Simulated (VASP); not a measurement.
The system is ZnS.

```
Zn S
1.0
     6.60714    0.00000    0.00000
     0.00000    6.60714    0.00000
     0.00000    0.00000    3.64558
Zn S
4 4
Direct
  0.66904 0.66904 0.50000
  0.16904 0.83096 0.25000
  0.33096 0.33096 0.00000
  0.83096 0.16904 0.75000
  0.83100 0.83100 0.00000
  0.33100 0.66900 0.75000
  0.16900 0.16900 0.50000
  0.66900 0.33100 0.25000
```

Base run:

- Program: VASP 6.6.1
- Functional: PBE
- Potentials or basis: VASP PAW PBE potentials, release 64 (Zn, S)
- Cutoff: 500 eV
- k mesh: 4 × 4 × 8
- Occupations: gaussian, width 0.02 eV
- Spin: no spin polarisation

Its results: band gap on the k mesh 1.59 eV (least direct gap 1.74 eV); pressure 0.1 GPa.

The run is repeated on the same cell with these changes: functional from PBE to r2SCAN; cutoff from 500 eV to 550 eV. What comes out?

Band gap on the k mesh 2.15 eV (least direct gap 2.30 eV); pressure -2.0 GPa.

Caveats: the PAW data sets were made with another functional, which shifts forces and pressure a little (at least some runs).

A k mesh can miss the band edges.

Wall-clock times with 8 atoms in the input: PBE single point, 4.1 min; r2SCAN single point, 20 min. They ran on one MPI rank of virtual AMD Turin. Launch command: `mpirun -np 1 vasp_std > vasp.out`. This isn't a like-for-like benchmark. The hosts were shared with other jobs.
